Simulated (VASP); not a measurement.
# CdC2 (I4/mmm) in VASP: a series of runs, part 2 of 2

VASP 6.6.1. Earlier steps stand in the parts before.

## 4. Relaxation of cell and atoms, LDA, target pressure 20 GPa, at which the enthalpy is minimised

The input, INCAR:

```
ALGO = Normal
EDIFF = 1E-6
EDIFFG = -0.001
ENCUT = 600
GGA = CA
IBRION = 2
ISIF = 3
ISMEAR = 0
LASPH = True
LCHARG = False
LREAL = False
LWAVE = False
NELM = 80
NSW = 80
PREC = Accurate
PSTRESS = 200.0
SIGMA = 0.01
```

The input, KPOINTS:

```
k-points
0
Gamma
  8 8 8
```

The input, POSCAR:

```
CdC2
1.0
   -2.0493738123      2.0493738123      2.6934398983
    2.0493738123     -2.0493738123      2.6934398983
    2.0493738123      2.0493738123     -2.6934398983
Cd C
1 2
Direct
    0.0000000000      0.0000000000      0.0000000000
    0.6148719649      0.6148719649      0.0000000000
    0.3851280351      0.3851280351      0.0000000000
```

Potentials or basis: VASP PAW LDA potentials, release 64 (Cd, C).

Command:

```
$ cat potpaw_LDA.64/Cd/POTCAR potpaw_LDA.64/C/POTCAR > POTCAR
$ mpirun -np 1 vasp_std > vasp.out
```

OUTCAR:

```text
EDIFF = 1E-6
   EDIFFG = -0.001
   ENCUT = 600
   GGA = CA
   IBRION = 2
   ISIF = 3
   ISMEAR = 0
   LASPH = True
   LREAL = False
   NELM = 80
   NSW = 80
   PREC = Accurate
   PSTRESS = 200.0

 ion  position               nearest neighbor table
   1  0.000  0.000  0.000-   2 2.07   3 2.07
   2  0.615  0.615  0.000-   3 1.24   1 2.07
   3  0.385  0.385  0.000-   2 1.24   1 2.07

  LATTYP: Found a body centered tetragonal cell.
 ALAT       =     4.0987476246
 C/A-ratio  =     1.3142745760

  Lattice vectors:

 A1 = (  -2.0493738123,   2.0493738123,   2.6934398983)
 A2 = (   2.0493738123,  -2.0493738123,   2.6934398983)
 A3 = (   2.0493738123,   2.0493738123,  -2.6934398983)

Analysis of symmetry for initial positions (statically):
=====================================================================
 Subroutine PRICEL returns:
 Original cell was already a primitive cell.

 Routine SETGRP: Setting up the symmetry group for a
 body centered tetragonal supercell.

 Subroutine GETGRP returns: Found 16 space group operations
 (whereof 16 operations were pure point group operations)
 out of a pool of 16 trial point group operations.

The static configuration has the point symmetry D_4h.

Analysis of symmetry for dynamics (positions and initial velocities):
=====================================================================
 Subroutine PRICEL returns:
 Original cell was already a primitive cell.

 Routine SETGRP: Setting up the symmetry group for a
 body centered tetragonal supercell.

 Subroutine GETGRP returns: Found 16 space group operations
 (whereof 16 operations were pure point group operations)
 out of a pool of 16 trial point group operations.

The dynamic configuration has the point symmetry D_4h.

 Subroutine INISYM returns: Found 16 space group operations
 (whereof 16 operations are pure point group operations),
 and found     1 'primitive' translations

----------------------------------------------------------------------------------------

                                     Primitive cell

  volume of cell :      45.2491

  direct lattice vectors                    reciprocal lattice vectors
    -2.049373812  2.049373812  2.693439898     0.000000000  0.243976964  0.185636219
[... 141 lines left out ...]
  FORCE on cell =-STRESS in cart. coord.  units (eV):
  Direction    XX          YY          ZZ          XY          YZ          ZX
  --------------------------------------------------------------------------------------
  -------------------------------------------------------------------------------------
  Total       -0.0028938     -0.0028938      0.6879716      0.0000000      0.0000000      0.0000000
  in kB       -0.1024619     -0.1024619     24.3596728      0.0000000      0.0000000      0.0000000
  external PRESSURE =    -191.9484170 kB  Pullay stress =     200.0000000 kB
[... 100 lines left out ...]
  energy  without entropy=      -17.9200623206  energy(sigma->0) =      -17.92006232

  enthalpy is  TOTEN    =       -12.9351248561 eV   P V=        4.9849374645

 E-fermi :   3.7770     XC(G=0): -11.7825

 val. band max:        3.6805521045   @ k =  -0.2500   0.3750   0.2500
 cond. band min:       5.6769422344   @ k =   0.5000   0.5000  -0.0000
 fundamental gap:      1.9963901300
 Fermi energy:         3.7770422564

 k-point     1 :       0.0000    0.0000    0.0000
  band No.  band energies     occupation
      1     -11.7959      2.00000
      2      -5.5594      2.00000
      3      -4.6227      2.00000
      4      -4.6227      2.00000
      5      -4.5297      2.00000
      6      -4.3374      2.00000
      7      -1.2868      2.00000
      8       0.0062      2.00000
      9       1.1950      2.00000
     10       1.1950      2.00000
     11       7.4777      0.00000
     12       7.4777      0.00000
     13      10.7621      0.00000
     14      13.3366      0.00000
[... 379 lines left out ...]
      3      -4.8705      2.00000
      4      -4.7912      2.00000
      5      -4.1811      2.00000
      6      -4.1441      2.00000
      7      -2.3863      2.00000
      8      -0.4010      2.00000
      9       0.7832      2.00000
     10       1.1307      2.00000
     11       7.0142      0.00000
     12       7.1677      0.00000
     13       9.2275      0.00000
     14      11.5600      0.00000

 [... further k-points ...]

[... ionic steps 4 to 65 ...]

--------------------------------------- Ionic step       66  -------------------------------------------

 number of electron      19.9999998 magnetization

------------------------ aborting loop because EDIFF is reached ----------------------------------------
[... 73 lines left out ...]
--------------------------------------- Ionic step       68  -------------------------------------------

 number of electron      19.9999998 magnetization

 Free energy of the ion-electron system (eV)
  ---------------------------------------------------
  ext. energy  EPLUGINS =         0.00000000
  ---------------------------------------------------
  free energy    TOTEN  =       -17.75796138 eV

  energy without entropy =      -17.75796138  energy(sigma->0) =      -17.75796138

 E-fermi :   3.9139     XC(G=0): -11.8453

 val. band max:        3.8159498680   @ k =  -0.2500   0.3750   0.2500
 cond. band min:       5.7895316553   @ k =   0.5000   0.5000  -0.0000
 fundamental gap:      1.9735817873
 Fermi energy:         3.9139187567

 k-point     1 :       0.0000    0.0000    0.0000
  band No.  band energies     occupation
      1     -11.7874      2.00000
      2      -5.4697      2.00000
      3      -4.5266      2.00000
      4      -4.5266      2.00000
      5      -4.4500      2.00000
      6      -4.2419      2.00000
      7      -1.1955      2.00000
      8       0.1703      2.00000
      9       1.2474      2.00000
     10       1.2474      2.00000
     11       7.6230      0.00000
     12       7.6231      0.00000
     13      10.9262      0.00000
     14      13.4008      0.00000
[... 425 lines left out ...]
  energy  without entropy=      -17.7579613815  energy(sigma->0) =      -17.75796138

  enthalpy is  TOTEN    =       -13.3999058606 eV   P V=        4.3580555209

 reached required accuracy - stopping structural energy minimisation
```

CONTCAR:

```text
CdC2
   1.00000000000000
    -1.7829673789596630    1.7829673789596630    2.7455323124814424
     1.7829673789596630   -1.7829673789596630    2.7455323124814424
     1.7829673789596630    1.7829673789596630   -2.7455323124814424
  Cd              C
     1     2
Direct
     0.0000000000000000    0.0000000000000000    0.0000000000000000
     0.6129659143029682    0.6129659143029682    0.0000000000000000
     0.3870340856970320    0.3870340856970320    0.0000000000000000

  0.00000000E+00  0.00000000E+00  0.00000000E+00
  0.00000000E+00  0.00000000E+00  0.00000000E+00
  0.00000000E+00  0.00000000E+00  0.00000000E+00
```

Wall time 7.9 min (1 thread of Intel Xeon Platinum 8259CL at 2.50GHz (Skylake/Cascade Lake), shared host); peak memory 0.2 GiB.

Results:

- Free energy: -17.7580 eV
- Relaxed volume: 11.64 Å³/atom
- Relaxed cell: a = 3.728 Å, b = 3.728 Å, c = 3.728 Å, α = 122.85°, β = 122.85°, γ = 85.13°
- Space group after relaxing (to 0.05 Å): I4/mmm (No. 139)
- Energy change on relaxing (the enthalpy is what falls): +154.7 meV/atom
- Ionic steps: 68
- Pressure after relaxing: 20.0 GPa
- Band gap on the k mesh: 1.97 eV, indirect (least direct gap 2.88 eV)

Step by step:
| step | energy change (eV) | largest force (eV/Å) | pressure (GPa) | volume (Å³) |
| --- | --- | --- | --- | --- |
| 1 | 0.0000 | 0.0610 | 0.81 | 45.25 |
| 3 | 0.3019 | 3.3979 | 20.22 | 39.93 |
| 5 | 0.4321 | 1.9906 | 21.69 | 37.48 |
| 7 | 0.5219 | 0.7707 | 23.18 | 34.59 |
| 9 | 0.4793 | 0.6457 | 22.41 | 34.83 |
| 11 | 0.4150 | 0.4751 | 17.77 | 35.33 |
| 13 | 0.4475 | 0.0709 | 19.96 | 35.05 |
| 15 | 0.4453 | 0.1287 | 19.81 | 35.07 |
| 17 | 0.4457 | 0.0185 | 19.35 | 35.06 |
| 19 | 0.4573 | 0.0045 | 19.75 | 34.97 |
| 21 | 0.4630 | 0.0170 | 19.88 | 34.92 |
| 23 | 0.4640 | 0.0181 | 19.93 | 34.91 |
| 25 | 0.4640 | 0.0006 | 19.94 | 34.91 |
| 27 | 0.4649 | 0.0099 | 20.01 | 34.90 |
| 29 | 0.4653 | 0.0026 | 20.03 | 34.90 |
| 31 | 0.4650 | 0.0079 | 20.01 | 34.90 |
| 33 | 0.4651 | 0.0069 | 20.01 | 34.90 |
| 35 | 0.4649 | 0.0026 | 20.03 | 34.90 |
| 37 | 0.4648 | 0.0041 | 19.99 | 34.91 |
| 39 | 0.4649 | 0.0004 | 20.01 | 34.90 |
| 41 | 0.4646 | 0.0014 | 20.02 | 34.91 |
| 43 | 0.4641 | 0.0035 | 20.01 | 34.91 |
| 45 | 0.4638 | 0.0037 | 19.98 | 34.91 |
| 47 | 0.4636 | 0.0013 | 20.00 | 34.91 |
| 49 | 0.4632 | 0.0113 | 19.99 | 34.92 |
| 51 | 0.4635 | 0.0049 | 19.98 | 34.92 |
| 53 | 0.4635 | 0.0020 | 19.99 | 34.92 |
| 55 | 0.4637 | 0.0095 | 19.96 | 34.91 |
| 57 | 0.4636 | 0.0030 | 19.98 | 34.92 |
| 59 | 0.4636 | 0.0003 | 19.99 | 34.91 |
| 61 | 0.4637 | 0.0012 | 19.99 | 34.91 |
| 63 | 0.4643 | 0.0005 | 20.02 | 34.91 |
| 65 | 0.4641 | 0.0002 | 20.02 | 34.91 |
| 67 | 0.4640 | 0.0005 | 20.01 | 34.91 |
| 68 | 0.4640 | 0.0008 | 20.00 | 34.91 |

Final structure:
```xyz
3
Lattice="-1.7830 1.7830 2.7455 1.7830 -1.7830 2.7455 1.7830 1.7830 -2.7455" Properties=species:S:1:pos:R:3 pbc="T T T"
Cd    0.0000    0.0000    0.0000
C     0.0000    0.0000    3.3658
C     0.0000    0.0000    2.1252
```

Caveat: the cell is relaxed towards a set pressure, so the enthalpy falls and the energy may rise; the volume moved by over 15 % at a fixed basis, so the end points are rough.

## 5. Summary

```tsv
task	potentials or basis	cell	cutoff (eV)	second run	gap on the mesh (eV)	pressure (GPa)	largest force (eV/Å)
single point	VASP PAW LDA potentials, release 64 (Cd_sv_GW, C)	a = 3.957 Å, angles 117.6, 117.6, 94.2°, 3 atoms	600	valence_matched	3.25	-0.1	0.05
single point	VASP PAW LDA potentials, release 64 (Cd, C)	a = 3.718 Å, angles 122.7, 122.7, 85.4°, 3 atoms	520	-	1.96	21.6	0.01
relaxation of cell and atoms	VASP PAW LDA potentials, release 64 (Cd, C)	relaxed to 20 GPa from a = 3.957 Å, angles 117.6, 117.6, 94.2°, 3 atoms	600	-	1.97	20.0	-
```

Alike in all rows: level LDA; no spin polarisation; k mesh 8 × 8 × 8; smearing gaussian 0.01 eV.

Caveats: the cell is relaxed towards a set pressure, so the enthalpy falls and the energy may rise (some runs); the volume moved by over 15 % at a fixed basis, so the end points are rough (some runs).

Absolute energies hang on the potentials; compare differences alone.
